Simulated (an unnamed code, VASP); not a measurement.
One calculation of GaAs, two programs

```
Ga As
1.0
     0.00000    2.82905    2.82905
     2.82905    0.00000    2.82905
     2.82905    2.82905    0.00000
Ga As
1 1
Direct
  0.99823 0.99823 0.99823
  0.75000 0.75000 0.75000
```

Change from the starting cell: atom 1 moved by [-0.01, -0.01, -0.01] A.

Alike in both runs: task single point; functional PBEsol; k mesh 8 × 8 × 8; occupations fermi-dirac, width 0.01 eV; non-collinear spin, spin-orbit coupling.

|  | VASP | unnamed code |
| --- | --- | --- |
| version | VASP 6.6.1 | unnamed code |
| potentials or method | VASP PAW PBE potentials, release 64 (Ga_d, As), cutoff 520 eV | all-electron LAPW |

|  | VASP | unnamed code | unnamed code less VASP |
| --- | --- | --- | --- |
| pressure (GPa) | 0.2 | 0.0 | -0.14 |
| traceless stress, the component that is largest in VASP (GPa) | 0.26 | 0.26 | -0.003 |
| rms of the force components (eV/Å) | 0.095 | 0.094 | -0.0005 |
| net moment per atom (μB) | 0.00 | 0.00 | 0.000 |

VASP's potentials were made for PBE, not for PBEsol. Atom by atom the forces differ by 0.001 eV/Å (rms over components). The unnamed code ran all-electron here, and VASP with PAW potentials.

Cost of the runs:

- unnamed code: 249 s of wall time on 1 thread of an Arm Neoverse V1, started by `dft run input.yaml --threads 1 --pin off --max-ram 3072MiB --backend cpu --events-out ev --progress --plain --runs-dir out`.

Each run was timed once on a shared host, so it is rough. A run may also have computed things that aren't shown. The unnamed code was a development build. These times show the scale of the cost.
